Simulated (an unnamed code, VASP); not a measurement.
**One calculation of CdP, two programs**

```
Cd P
1.0
     0.00000    2.73458    2.73458
     2.73458    0.00000    2.73458
     2.73458    2.73458    0.00000
Cd P
1 1
Direct
  0.00000 0.00000 0.00000
  0.50000 0.50000 0.50000
```

Alike in both runs: task relaxation of cell and atoms; functional PBE; k mesh 18 × 18 × 18; occupations gaussian, width 0.1 eV; no spin polarisation.

|  | VASP | unnamed code |
| --- | --- | --- |
| version | VASP 6.6.1 | unnamed code |
| potentials or method | VASP PAW PBE potentials, release 64 (Cd, P) | scalar-relativistic, plane waves, PAW |
| plane-wave cutoff (eV) | 600 | 420 |
| valence electrons in the cell | 17 | 25 |

The unnamed code gave:

- gap on the k mesh at the Fermi level, each at its own relaxed structure (eV): none
- relaxed volume (Å³/atom): 20.39
- relaxed length of the cell vector where the two differ most in proportion (Å): 3.863

Question: Estimate VASP's values.

Answer: gap on the k mesh at the Fermi level, each at its own relaxed structure (eV): none; relaxed volume (Å³/atom): 20.51; relaxed length of the cell vector where the two differ most in proportion (Å): 3.871.

A gap of «none» marks a metal or a gap that the smearing closes. VASP's potentials hold 17 valence electrons a cell and the unnamed code's 25, so a difference there can come from the potentials and not from the codes.

How long it took:

|  | VASP | unnamed code |
| --- | --- | --- |
| wall time | not given | 22 s |
| run on | 1 core | 1 thread |
| processor | Intel Xeon 6975P-C (Granite Rapids) | Intel Xeon Platinum 8488C (Sapphire Rapids) |
| launch command | `mpirun -np 1 vasp_std > vasp.out` | `dft run input.yaml --threads 1 --pin off --max-ram 2560MiB --backend cpu --events-out ev --progress --plain --runs-dir out` |

Each time is that of a single run on a shared host, so it is rough. The unnamed code's time covers its whole relaxation, of 4 steps. The unnamed code was a development build. These times show the scale of the cost.
